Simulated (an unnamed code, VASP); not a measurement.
**TiN in VASP and in the unnamed code**

```
Ti N
1.0
     5.40733    3.12193    0.00000
    -5.40733    3.12193    0.00000
     0.00000    0.00000   25.40275
Ti N
8 8
Direct
  0.33333 0.66667 0.62606
  0.32918 0.15516 0.61068
  0.82598 0.67082 0.61068
  0.84484 0.17402 0.61068
  0.68751 0.84756 0.71244
  0.66667 0.33333 0.71254
  0.15244 0.83995 0.71244
  0.16005 0.31249 0.71244
  0.51464 0.01848 0.64679
  0.50383 0.48536 0.64679
  0.00000 0.00000 0.65566
  0.98152 0.49617 0.64679
  0.83449 0.17086 0.74198
  0.82914 0.66363 0.74198
  0.33637 0.16551 0.74198
  0.33333 0.66667 0.72419
```

Alike in both runs: task single point; functional PBE; k mesh 6 × 6 × 1; occupations methfessel-paxton of order 1, width 0.1 eV; no spin polarisation.

|  | VASP | unnamed code |
| --- | --- | --- |
| version | VASP 6.6.1 | unnamed code |
| potentials or method | VASP PAW PBE potentials, release 64 (Ti_sv, N), cutoff 520 eV | scalar-relativistic, plane waves, PAW |
| valence electrons in the cell | 136 | 136 |

```csv
,VASP,unnamed code,unnamed code less VASP
gap on the k mesh at the Fermi level (eV),0.03,0.03,0.000
least direct gap on the mesh (eV),0.06,0.06,+0.002
rms of the force components (eV/Å),0.370,0.378,+0.0076
```

With one functional, cell and mesh, what is left measures potentials, basis and numerics.

Cost of the runs:

|  | VASP | unnamed code |
| --- | --- | --- |
| wall time | not given | 8.3 s |
| run on | 1 core | 4 threads |
| processor | Intel Xeon 8259CL | AMD EPYC 7R13 (Zen 3) |
| GPUs | none | 1 NVIDIA H100 GPU |
| launch command | `mpirun -np 1 vasp_std > vasp.out` | not recorded |

Each time is that of a single run on a shared host, so it is rough. A time includes anything else that the run computed. The unnamed code was a development build. These times show the scale of the cost.
